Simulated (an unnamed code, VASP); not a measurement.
# CdH6: VASP beside the unnamed code

```xyz
7
Lattice="3.8490 0.0000 0.0000 0.0000 3.8490 0.0000 0.0000 0.0000 7.1692" Properties=species:S:1:pos:R:3 pbc="T T T"
Cd    1.9245    1.9245    3.5846
H     3.4752    1.9245    0.0000
H     0.3738    1.9245    0.0000
H     1.9245    3.4752    0.0000
H     1.9245    0.3738    0.0000
H     0.0000    1.9245    3.5846
H     1.9245    0.0000    3.5846
```

Alike in both runs: task relaxation of cell and atoms; functional PBE; k mesh 8 × 8 × 4; occupations gaussian, width 0.02 eV; no spin polarisation.

|  | VASP | unnamed code |
| --- | --- | --- |
| version | VASP 6.6.1 | unnamed code |
| potentials or method | VASP PAW PBE potentials, release 64 (Cd_sv_GW, H_h) | scalar-relativistic, plane waves, PAW |
| plane-wave cutoff (eV) | 1230 | 420 |
| valence electrons in the cell | 26 | 26 |

The unnamed code gave:

| Quantity | Value |
| --- | --- |
| gap on the k mesh at the Fermi level, each at its own relaxed structure (eV) | none |
| relaxed volume (Å³/atom) | 15.77 |
| relaxed length of the cell vector where the two differ most in proportion (Å) | 7.404 |

Estimate VASP's values.

gap on the k mesh at the Fermi level, each at its own relaxed structure (eV): none; relaxed volume (Å³/atom): 15.29; relaxed length of the cell vector where the two differ most in proportion (Å): 7.182.

A gap of «none» marks a metal or a gap that the smearing closes.

Time and hardware:

- unnamed code: 22 s of wall time on 1 thread of an Intel Xeon Platinum 8488C (Sapphire Rapids), started by `dft run input.yaml --threads 1 --pin off --max-ram 2048MiB --backend cpu --events-out ev --progress --plain --runs-dir out`.

Each time is that of a single run on a host shared with other jobs, which can slow it. The unnamed code's time covers its whole relaxation, of 6 steps. The unnamed code was a development build.
